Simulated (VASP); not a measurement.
# WS2 (R3m) in VASP: a series of runs

The runs below take WS2 through single point, relaxation of shape and atoms at fixed volume, with PBEsol+D3(BJ).

Everything below comes from runs of VASP 6.6.1. Logs are shortened: lines on timing, memory, paths and dates and some standing lists are left out, and cuts for length are marked.

### 1 The cell of the first run

Symmetry: R3m, No. 160, trigonal system. The conventional cell has a = 3.143 Å, b = 3.143 Å, c = 18.308 Å, α = 90.00°, β = 90.00°, γ = 120.00°. W (site symmetry 3m) has 6 S at 2.40 Å and 6 W at 3.14 Å within 3.2 Å. S (site symmetry 3m) has 3 W at 2.40 Å and 7 S at 3.13 to 3.14 Å within 3.2 Å. S (site symmetry 3m) has 3 W at 2.40 Å and 7 S at 3.13 to 3.14 Å within 3.2 Å.

### 2 Single point, PBEsol+D3(BJ) (volume scaled by 1.06, then relaxed in part)

INCAR reads:

```
SYSTEM = WS2
PREC = Accurate ; ENCUT = 520
EDIFF = 1E-6 ; ISMEAR = 0
SIGMA = 0.02 ; LREAL = .FALSE.
LASPH = .TRUE. ; NELM = 80
ALGO = Normal ; ISIF = 2
LWAVE = .FALSE. ; LCHARG = .FALSE.
GGA = PS ; IVDW = 12
NBANDS = 20
```

KPOINTS reads:

```
Automatic mesh
0
G
  12 12 12
  0 0 0
```

POSCAR reads:

```
WS2
1.0
    1.5715514589      0.9073356579      6.1027284242
   -1.5715514589      0.9073356579      6.1027284242
    0.0000000000     -1.8146713157      6.1027284242
W S
1 2
Direct
    0.0006621757      0.0006621757      0.0006621757
    0.2484538202      0.2484538202      0.2484538202
    0.4195840041      0.4195840041      0.4195840041
```

Potentials or basis: VASP PAW PBE potentials, release 64 (W_sv, S).

Launch:

```console
$ cat potpaw_PBE.64/W_sv/POTCAR potpaw_PBE.64/S/POTCAR > POTCAR
$ mpirun -np 1 vasp_std > vasp.out
```

OUTCAR:

```text
SYSTEM = WS2
   PREC = Accurate
   ENCUT = 520
   EDIFF = 1E-6
   ISMEAR = 0
   LREAL = .FALSE.
   LASPH = .TRUE.
   NELM = 80
   ISIF = 2
   GGA = PS
   IVDW = 12
 IVDW          = 12

 ion  position               nearest neighbor table
   1  0.001  0.001  0.001-   2 2.40   2 2.40   2 2.40   3 2.40   3 2.40   3 2.40
   2  0.248  0.248  0.248-   1 2.40   1 2.40   1 2.40
   3  0.420  0.420  0.420-   1 2.40   1 2.40   1 2.40

  LATTYP: Found a trigonal (rhomboedric) cell.
 ALAT       =     6.3668144471
 COS(alpha) =     0.8781451493

  Lattice vectors:

 A1 = (   1.5715514589,   0.9073356579,   6.1027284242)
 A2 = (  -1.5715514589,   0.9073356579,   6.1027284242)
 A3 = (   0.0000000000,  -1.8146713157,   6.1027284242)

Analysis of symmetry for initial positions (statically):
=====================================================================
 Subroutine PRICEL returns:
 Original cell was already a primitive cell.

 Routine SETGRP: Setting up the symmetry group for a
 trigonal (rhombohedral) supercell.

 Subroutine GETGRP returns: Found  6 space group operations
 (whereof  6 operations were pure point group operations)
 out of a pool of 12 trial point group operations.

The static configuration has the point symmetry C_3v.

Analysis of symmetry for dynamics (positions and initial velocities):
=====================================================================
 Subroutine PRICEL returns:
 Original cell was already a primitive cell.

 Routine SETGRP: Setting up the symmetry group for a
 trigonal (rhombohedral) supercell.

 Subroutine GETGRP returns: Found  6 space group operations
 (whereof  6 operations were pure point group operations)
 out of a pool of 12 trial point group operations.

The dynamic configuration has the point symmetry C_3v.

 Subroutine INISYM returns: Found  6 space group operations
 (whereof  6 operations are pure point group operations),
 and found     1 'primitive' translations

----------------------------------------------------------------------------------------

                                     Primitive cell

  volume of cell :      52.2122

  direct lattice vectors                    reciprocal lattice vectors
     1.571551459  0.907335658  6.102728424     0.318156938  0.183687994  0.054620378
    -1.571551459  0.907335658  6.102728424    -0.318156938  0.183687994  0.054620378
     0.000000000 -1.814671316  6.102728424     0.000000000 -0.367375988  0.054620378
[... 84 lines left out ...]
   ENCUT  =  520.0 eV  38.22 Ry    6.18 a.u.  11.84 11.84 11.84*2*pi/ulx,y,z
   NELM   =     80;   NELMIN=  2; NELMDL= -5     # of ELM steps
   EDIFF  = 0.1E-05   stopping-criterion for ELM
   LREAL  =      F    real-space projection
   EDIFFG = 0.1E-04   stopping-criterion for IOM
   NSW    =      0    number of steps for IOM
   IBRION =     -1    ionic relax: 0-MD 1-quasi-New 2-CG
   NFREE  =      0    steps in history (QN), initial steepest desc. (CG)
   ISIF   =      2    stress and relaxation
   ISYM   =      2    0-nonsym 1-usesym 2-fastsym
   POTIM  = 0.5000    time-step for ionic-motion
   TEBEG  =    0.0;   TEEND  =   0.0 temperature during run
   PSTRESS=    0.0 pullay stress
   NELECT =      26.0000    total number of electrons
   NUPDOWN=      -1.0000    fix difference up-down
   EMIN   =  10.00;   EMAX   =-10.00  energy-range for DOS
   EFERMI =   0.00;   METHOD = LEGACY
   ISMEAR =     0;   SIGMA  =   0.02  broadening in eV -4-tet -1-fermi 0-gaus
   EFERMI_NEDOS =   21; number of points for ismear=-14 and -15
   IALGO  =     38    algorithm
   IMIX   =      4    mixing-type and parameters
     AMIX     =   0.40;   BMIX     =  1.00
     AMIX_MAG =   1.60;   BMIX_MAG =  1.00
  volume/ion in A,a.u.               =      17.40       117.45
  Fermi-wavevector in a.u.,A,eV,Ry     =   1.297603  2.452115 22.909145  1.683775
  Thomas-Fermi vector in A             =   2.428985
   LORBIT       =      0    0 simple, 1 ext, 2 COOP (PROOUT), +10 PAW based schemes
   GGA     = PS    functional components
   LHFCALC =     F    Hartree Fock is set to
   AEXX    =    0.0000 exact exchange contribution
   IVDW    =    12    specifies the selected vdW correction
   LEPSILON=     F    determine dielectric tensor
   LRPA    =     F    only Hartree local field effects (RPA)
 non-spin polarized calculation
 Gauss-broadening in eV      SIGMA  =   0.02
  energy-cutoff  :      520.00
  volume of cell :       52.21
 maximum number of plane-waves:      1425
   NGX = 23   NGY = 23   NGZ = 23

 number of electron      26.0000000 magnetization

 Free energy of the ion-electron system (eV)
  ---------------------------------------------------
  ext. energy  EPLUGINS =         0.00000000
  ---------------------------------------------------
  free energy    TOTEN  =       -25.26535048 eV

  energy without entropy =      -25.26535048  energy(sigma->0) =      -25.26535048

 E-fermi :   7.8305     XC(G=0): -11.2339

 val. band max:        7.6597700713   @ k =   0.5000   0.5000   0.5000
 cond. band min:       8.6099669656   @ k =  -0.1667   0.1667   0.0000
 fundamental gap:      0.9501968942
 Fermi energy:         7.8304538845

 k-point     1 :       0.0000    0.0000    0.0000
  band No.  band energies     occupation
      1     -66.9267      2.00000
      2     -31.2106      2.00000
      3     -31.0110      2.00000
      4     -31.0110      2.00000
      5      -8.0960      2.00000
      6      -6.0286      2.00000
[... 541 lines left out ...]
     19      15.8235      0.00000
     20      15.9765      0.00000

 [... further k-points ...]

------------------------ aborting loop because EDIFF is reached ----------------------------------------

 Edisp (eV)   -1.17758

 E8    (eV) :    -0.7634

  FORCE on cell =-STRESS in cart. coord.  units (eV):
  Direction    XX          YY          ZZ          XY          YZ          ZX
  --------------------------------------------------------------------------------------
  -------------------------------------------------------------------------------------
  Total      -0.90860    -0.90860    -0.84776     0.00000    -0.00000     0.00000
  in kB     -27.88105   -27.88105   -26.01434     0.00000    -0.00000     0.00000
  external pressure =      -27.26 kB  Pullay stress =        0.00 kB

 VOLUME and BASIS-vectors are now :
 -----------------------------------------------------------------------------
  energy-cutoff  :      520.00
  volume of cell :       52.21
      direct lattice vectors                 reciprocal lattice vectors
     1.571551459  0.907335658  6.102728424     0.318156938  0.183687994  0.054620378
    -1.571551459  0.907335658  6.102728424    -0.318156938  0.183687994  0.054620378
     0.000000000 -1.814671316  6.102728424     0.000000000 -0.367375988  0.054620378

 POSITION                                       TOTAL-FORCE (eV/Angst)
 -----------------------------------------------------------------------------------
      0.00000      0.00000      0.01212         0.000000      0.000000      0.000174
      0.00000      0.00000      4.54874         0.000000     -0.000000     -0.024424
      0.00000      0.00000      7.68182         0.000000      0.000000      0.024249
 -----------------------------------------------------------------------------------
    total drift:                               -0.000000      0.000000     -0.000040

  FREE ENERGIE OF THE ION-ELECTRON SYSTEM (eV)
  ---------------------------------------------------
  free  energy   TOTEN  =       -26.4429354637 eV

  energy  without entropy=      -26.4429354637  energy(sigma->0) =      -26.44293546
```

OSZICAR:

```text
N       E                     dE             d eps       ncg     rms          rms(c)
DAV:   1     0.197778996361E+03    0.19778E+03   -0.12999E+04  7560   0.130E+03
DAV:   2    -0.162570238090E+02   -0.21404E+03   -0.20740E+03  8880   0.345E+02
DAV:   3    -0.263953866948E+02   -0.10138E+02   -0.10027E+02  9532   0.704E+01
DAV:   4    -0.265348044400E+02   -0.13942E+00   -0.13931E+00  9088   0.899E+00
DAV:   5    -0.265371260305E+02   -0.23216E-02   -0.23215E-02  9348   0.121E+00    0.283E+01
DAV:   6    -0.254526534734E+02    0.10845E+01   -0.52294E+00  8408   0.159E+01    0.115E+01
DAV:   7    -0.253194258543E+02    0.13323E+00   -0.12646E+00  7944   0.632E+00    0.544E+00
DAV:   8    -0.252671849488E+02    0.52241E-01   -0.26178E-01  8752   0.342E+00    0.128E+00
DAV:   9    -0.252657460967E+02    0.14389E-02   -0.12041E-02  9460   0.744E-01    0.564E-01
DAV:  10    -0.252653892783E+02    0.35682E-03   -0.45546E-03  8796   0.476E-01    0.504E-02
DAV:  11    -0.252653424892E+02    0.46789E-04   -0.56609E-04  8468   0.160E-01    0.579E-02
DAV:  12    -0.252653487932E+02   -0.63040E-05   -0.66117E-05  8764   0.638E-02    0.136E-02
DAV:  13    -0.252653505430E+02   -0.17499E-05   -0.80962E-06  8692   0.209E-02    0.455E-03
DAV:  14    -0.252653504763E+02    0.66683E-07   -0.61963E-07  5184   0.518E-03
   1 F= -.26442935E+02 E0= -.26442935E+02  d E =-.152826E-36
```

It took 6.3 min on 1 thread of AMD EPYC 9R45 (Zen 5), shared host; peak memory 0.41 GiB.

Results:

```
Free energy                : -26.4429 eV
Pressure                   : -2.7 GPa
Largest force              : 0.024 eV/Å
Band gap on the k mesh     : 0.95 eV, indirect (least direct gap 1.95 eV)
Dispersion energy per atom : -0.393 eV
```

Forces on the atoms (eV/Å):
```
W    0.000  0.000  0.000
S    0.000  0.000 -0.024
S    0.000  0.000  0.024
```

Stress tensor (GPa, compression positive):
```
-2.79  0.00  0.00
 0.00 -2.79  0.00
 0.00  0.00 -2.60
```

Levels at points of the mesh, in eV from the valence-band top:
```csv
k point,band 11,band 12,band 13,band 14,band 15,band 16
"(0.00, 0.00, 0.00)",-2.29,-1.49,-1.35,2.23,2.23,2.55
"(0.50, 0.00, 0.00)",-2.61,-1.78,-1.78,2.35,2.58,3.63
"(0.50, 0.50, 0.00)",-3.27,-2.01,-1.60,2.30,2.75,3.18
"(0.50, 0.50, 0.50)",-2.25,-2.25,0.00,2.32,2.32,2.40
```

Caveat: the cell differs from its parent crystal (volume scaled by 1.06, then relaxed in part); the PAW data sets were made with another functional, which shifts forces and pressure a little; spin-orbit coupling is left out, which moves the levels of the heavy elements.

### 3 Single point, PBEsol+D3(BJ) (volume scaled by 1.10, then relaxed in part)

INCAR reads:

```
  PREC = Accurate
  ENCUT = 520
  EDIFF = 1E-6
  ISMEAR = 0
  SIGMA = 0.02
  LREAL = F
  LASPH = T
  NELM = 100
  ALGO = Normal
  ISIF = 2
  LWAVE = F
  LCHARG = T
  GGA = PS
  IVDW = 12
  LELF = T
  LVHAR = T
  NBANDS = 20
```

KPOINTS reads:

```
Automatic mesh
0
Gamma
  12 12 12
```

POSCAR reads:

```
WS2
1.0
    1.5752588461      0.9094761188      6.3032454919
   -1.5752588461      0.9094761188      6.3032454919
    0.0000000000     -1.8189522376      6.3032454919
W S
1 2
Direct
    0.0006705380      0.0006705380      0.0006705380
    0.2511970947      0.2511970947      0.2511970947
    0.4168323673      0.4168323673      0.4168323673
```

Potentials or basis: VASP PAW PBE potentials, release 64 (W_sv, S).

Launch:

```console
$ cat potpaw_PBE.64/W_sv/POTCAR potpaw_PBE.64/S/POTCAR > POTCAR
$ mpirun -np 1 vasp_std > vasp.out
```

It took 7.8 min on 1 thread of AMD EPYC 9R45 (Zen 5), shared host; peak memory 0.44 GiB.

Results (log left out):

| Item | Value |
| --- | --- |
| Free energy | -26.4035 eV |
| Pressure | -3.5 GPa |
| Largest force | 0.022 eV/Å |
| Band gap on the k mesh | 1.11 eV, indirect (least direct gap 1.92 eV) |
| Dispersion energy per atom | -0.377 eV |

Forces in eV/Å, atoms in the order of the input:
```
W    0.000  0.000  0.000
S    0.000  0.000 -0.022
S    0.000  0.000  0.022
```

Stress tensor (GPa, compression positive):
```
-3.57  0.00  0.00
 0.00 -3.57  0.00
 0.00  0.00 -3.41
```

Levels at points of the mesh, in eV from the valence-band top:
| k point | band 10 | band 11 | band 12 | band 13 | band 14 | band 15 | band 16 | band 17 |
| --- | --- | --- | --- | --- | --- | --- | --- | --- |
| (0.00, 0.00, 0.00) | -2.16 | -2.16 | -1.63 | -1.17 | 2.36 | 2.36 | 2.64 | 2.64 |
| (0.50, 0.00, 0.00) | -4.04 | -2.53 | -1.70 | -1.63 | 2.44 | 2.71 | 3.71 | 4.07 |
| (0.50, 0.50, 0.00) | -3.98 | -3.04 | -1.85 | -1.47 | 2.40 | 2.87 | 3.30 | 4.47 |
| (0.50, 0.50, 0.50) | -3.43 | -2.14 | -2.14 | 0.00 | 2.44 | 2.44 | 2.53 | 2.53 |

Caveat: the cell differs from its parent crystal (volume scaled by 1.10, then relaxed in part); the PAW data sets were made with another functional, which shifts forces and pressure a little; spin-orbit coupling is left out, which moves the levels of the heavy elements. A k mesh can miss the band edges.

### 4 Relaxation of shape and atoms at fixed volume, PBEsol+D3(BJ) (volume scaled by 0.94)

INCAR reads:

```
SYSTEM = WS2
PREC = Accurate
ENCUT = 600
EDIFF = 1E-6
ISMEAR = 0
SIGMA = 0.02
LREAL = .FALSE.
LASPH = .TRUE.
NELM = 80
ALGO = Normal
ISIF = 4
LWAVE = .FALSE.
LCHARG = .FALSE.
GGA = PS
IVDW = 12
IBRION = 2
NSW = 50
EDIFFG = -0.01
```

KPOINTS reads:

```
Automatic mesh
0
G
  12 12 12
  0 0 0
```

POSCAR reads:

```
WS2
1.0
    1.5360751134      0.8868533802      5.6647185709
   -1.5360751134      0.8868533802      5.6647185709
    0.0000000000     -1.7737067604      5.6647185709
W S
1 2
Direct
    0.0006168779      0.0006168779      0.0006168779
    0.2426439531      0.2426439531      0.2426439531
    0.4254391690      0.4254391690      0.4254391690
```

Potentials or basis: VASP PAW PBE potentials, release 64 (W_sv, S).

Launch:

```console
$ cat potpaw_PBE.64/W_sv/POTCAR potpaw_PBE.64/S/POTCAR > POTCAR
$ mpirun -np 1 vasp_std > vasp.out
```

OUTCAR:

```text
SYSTEM = WS2
   PREC = Accurate
   ENCUT = 600
   EDIFF = 1E-6
   ISMEAR = 0
   LREAL = .FALSE.
   LASPH = .TRUE.
   NELM = 80
   ISIF = 4
   GGA = PS
   IVDW = 12
   IBRION = 2
   NSW = 50
   EDIFFG = -0.01
 IVDW          = 12

 ion  position               nearest neighbor table
   1  0.001  0.001  0.001-   2 2.36   2 2.36   2 2.36   3 2.36   3 2.36   3 2.36
   2  0.243  0.243  0.243-   1 2.36   1 2.36   1 2.36
   3  0.425  0.425  0.425-   1 2.36   1 2.36   1 2.36

  LATTYP: Found a trigonal (rhomboedric) cell.
 ALAT       =     5.9359137594
 COS(alpha) =     0.8660694241

  Lattice vectors:

 A1 = (   1.5360751134,   0.8868533802,   5.6647185709)
 A2 = (  -1.5360751134,   0.8868533802,   5.6647185709)
 A3 = (   0.0000000000,  -1.7737067604,   5.6647185709)

Analysis of symmetry for initial positions (statically):
=====================================================================
[... 179 lines left out ...]
 Edisp (eV)   -1.33749

 E8    (eV) :    -0.8684
[... 319 lines left out ...]
--------------------------------------- Ionic step        9  -------------------------------------------

 number of electron      26.0000001 magnetization

 Free energy of the ion-electron system (eV)
  ---------------------------------------------------
  ext. energy  EPLUGINS =         0.00000000
  ---------------------------------------------------
  free energy    TOTEN  =       -25.08402722 eV

  energy without entropy =      -25.08402722  energy(sigma->0) =      -25.08402722

 E-fermi :   9.8872     XC(G=0): -11.9951

 val. band max:        9.6782181723   @ k =   0.5000   0.5000   0.5000
 cond. band min:      10.1470967479   @ k =  -0.1667   0.1667   0.0000
 fundamental gap:      0.4688785756
 Fermi energy:         9.8871706939

 k-point     1 :       0.0000    0.0000    0.0000
  band No.  band energies     occupation
      1     -65.1945      2.00000
      2     -29.5404      2.00000
      3     -29.2684      2.00000
      4     -29.2684      2.00000
      5      -7.0381      2.00000
      6      -4.3369      2.00000
[... 457 lines left out ...]
      4     -29.4457      2.00000
      5      -4.1242      2.00000
      6      -3.8240      2.00000
[... 9 lines left out ...]
     16      12.3461      0.00000
     17      13.8315      0.00000

 [... further k-points ...]

------------------------ aborting loop because EDIFF is reached ----------------------------------------

 Edisp (eV)   -1.33860

 E8    (eV) :    -0.8694
[... 26 lines left out ...]
  FREE ENERGIE OF THE ION-ELECTRON SYSTEM (eV)
  ---------------------------------------------------
  free  energy   TOTEN  =       -26.4226251426 eV

  energy  without entropy=      -26.4226251426  energy(sigma->0) =      -26.42262514

 reached required accuracy - stopping structural energy minimisation
```

OSZICAR:

```text
N       E                     dE             d eps       ncg     rms          rms(c)
DAV:   1     0.210503095500E+03    0.21050E+03   -0.14652E+04  6426   0.173E+03
DAV:   2    -0.160450542831E+02   -0.22655E+03   -0.22288E+03  7805   0.417E+02
DAV:   3    -0.260755539320E+02   -0.10030E+02   -0.98855E+01  8308   0.785E+01
[... 63 lines left out ...]
DAV:   4    -0.250839909728E+02    0.44443E-06   -0.27391E-06  6375   0.121E-02
   8 F= -.26422596E+02 E0= -.26422596E+02  d E =0.189291E-04
       N       E                     dE             d eps       ncg     rms          rms(c)
DAV:   1    -0.250839936164E+02   -0.21992E-05   -0.25824E-03  7192   0.839E-01    0.258E-02
DAV:   2    -0.250840275560E+02   -0.33940E-04   -0.38585E-04  6459   0.165E-01    0.870E-03
DAV:   3    -0.250840272197E+02    0.33630E-06   -0.60875E-06  8795   0.248E-02
   9 F= -.26422625E+02 E0= -.26422625E+02  d E =-.993149E-05
```

CONTCAR:

```text
WS2
   1.00000000000000
     1.5425922571521209    0.8906160548959166    5.6169550741963539
    -1.5425922571521209    0.8906160548959166    5.6169550741963539
    -0.0000000000000000   -1.7812321097918331    5.6169550741963539
  W               S
     1     2
Direct
     0.0005888518121519    0.0005888518121519    0.0005888518121519
     0.2408161848346255    0.2408161848346255    0.2408161848346255
     0.4272949633532238    0.4272949633532238    0.4272949633532238

  0.00000000E+00  0.00000000E+00  0.00000000E+00
  0.00000000E+00  0.00000000E+00  0.00000000E+00
  0.00000000E+00  0.00000000E+00  0.00000000E+00
```

It took 54 min on 1 thread of AMD EPYC 7R13 (Zen 3), shared host; peak memory 0.43 GiB.

Results:

```
Free energy                : -26.4226 eV
Energy gained by relaxing  : 5.8 meV/atom
Ionic steps                : 9
Pressure after relaxing    : 5.7 GPa
Band gap on the k mesh     : 0.47 eV, indirect (least direct gap 1.85 eV)
Dispersion energy per atom : -0.446 eV
```

Step by step:
```
step  energy change (eV)  largest force (eV/Å)  pressure (GPa)  volume (Å³)
   1              0.0000                0.6033            9.48        46.30
   2             -0.0118                0.1563            5.66        46.30
   3             -0.0133                0.0436            6.58        46.30
   4             -0.0170                0.0217            6.01        46.30
   5             -0.0175                0.0250            5.76        46.30
   6             -0.0175                0.0260            5.75        46.30
   7             -0.0175                0.0267            5.72        46.30
   8             -0.0175                0.0438            5.68        46.30
   9             -0.0175                0.0001            5.71        46.30
```

Final structure:
```
W S
1.0
     1.54259    0.89062    5.61696
    -1.54259    0.89062    5.61696
     0.00000   -1.78123    5.61696
W S
1 2
Direct
  0.00059 0.00059 0.00059
  0.24082 0.24082 0.24082
  0.42729 0.42729 0.42729
```

Caveat: the cell differs from its parent crystal (volume scaled by 0.94); the PAW data sets were made with another functional, which shifts forces and pressure a little; spin-orbit coupling is left out, which moves the levels of the heavy elements.

(Part 1 of 2 ends here.)
